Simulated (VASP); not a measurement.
Set up this calculation in VASP 6.6.1, as the native input.

```
Task                   : single point
Functional             : LDA
Potentials or basis    : VASP PAW LDA potentials, release 64 (Zn, F)
Cutoff                 : 600 eV
k mesh                 : 4 × 4 × 4
Occupations            : gaussian, width 0.01 eV
Spin                   : no spin polarisation
Dipole correction      : no
Further INCAR settings : ALGO = Normal; EDIFF = 1e-06; NBANDS = 20
```

The structure of ZnF2 lies in POSCAR:

```
ZnF2
1.0
    0.0000000000      2.4926535285      2.4926535285
    2.4926535285      0.0000000000      2.4926535285
    2.4926535285      2.4926535285      0.0000000000
Zn F
1 2
Direct
    0.0000000000      0.0000000000      0.0000000000
    0.2500000000      0.2500000000      0.2500000000
    0.7500000000      0.7500000000      0.7500000000
```

One way to write it, as run:

INCAR

```
SYSTEM = ZnF2
PREC = Accurate
ENCUT = 600
EDIFF = 1E-6
ISMEAR = 0
SIGMA = 0.01
LREAL = .False.
LASPH = .True.
NELM = 120
ALGO = Normal
ISIF = 2
LWAVE = .False.
LCHARG = .False.
GGA = CA
NBANDS = 20
GGA_COMPAT = .False.
```

KPOINTS

```
regular mesh
0
Gamma
  4 4 4
  0 0 0
```

Potentials or basis: VASP PAW LDA potentials, release 64 (Zn, F).

Command:

```sh
$ cat potpaw_LDA.64/Zn/POTCAR potpaw_LDA.64/F/POTCAR > POTCAR
$ mpirun -np 1 vasp_std > vasp.out
```

It gave:

| Item | Value |
| --- | --- |
| Pressure | -5.8 GPa |
| Band gap on the k mesh | 3.29 eV, indirect (least direct gap 4.01 eV) |

Caveat: the k points lie up to 0.55 Å⁻¹ apart.

Run time: 3.2 s on 1 thread of Intel(R) Xeon(R) 6975P-C (Granite Rapids), on a shared host, peak memory 0.13 GiB.
